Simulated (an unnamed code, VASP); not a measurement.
**One calculation of ScB4, two programs**

```
CELL_PARAMETERS angstrom
4.75719 0.00000 0.00000
-2.37860 4.11985 0.00000
0.00000 0.00000 4.75857
ATOMIC_POSITIONS crystal
Sc 0.33333 0.66667 0.00000
Sc 0.66667 0.33333 0.00000
B 0.41812 0.83625 0.50000
B 0.16375 0.58188 0.50000
B 0.41812 0.58188 0.50000
B 0.58188 0.16375 0.50000
B 0.83625 0.41812 0.50000
B 0.58188 0.41812 0.50000
B 0.00000 0.00000 0.33128
B 0.00000 0.00000 0.66872
```

Alike in both runs: task relaxation of cell and atoms; functional PBE; k mesh 6 × 6 × 4; occupations gaussian, width 0.1 eV; no spin polarisation.

```csv
,VASP,unnamed code
version,VASP 6.6.1,unnamed code
potentials or method,"VASP PAW PBE potentials, release 64 (Sc_sv, B)","scalar-relativistic, plane waves, PAW"
plane-wave cutoff (eV),600,420
valence electrons in the cell,46,46
```

|  | VASP | unnamed code | unnamed code less VASP |
| --- | --- | --- | --- |
| gap on the k mesh at the Fermi level, each at its own relaxed structure (eV) | none | none | - |
| relaxed volume (Å³/atom) | 13.45 | 13.43 | -0.022 |
| relaxed length of the cell vector where the two differ most in proportion (Å) | 4.219 | 4.213 | -0.0055 |

A gap of «none» marks a metal or a gap that the smearing closes.

Noted on VASP's run: the volume moved by over 15 %.

Time and hardware:

- unnamed code: 153 s of wall time on 1 thread of an Intel Xeon at 2.5 GHz (Skylake/Cascade Lake), started by `dft run input.yaml --threads 1 --pin off --max-ram 2560MiB --backend cpu --events-out ev --progress --plain --runs-dir out`.

Each time is that of a single run on a host shared with other jobs, which can slow it. The unnamed code's time covers its whole relaxation, of 16 steps. The unnamed code was a development build. These times show the scale of the cost.
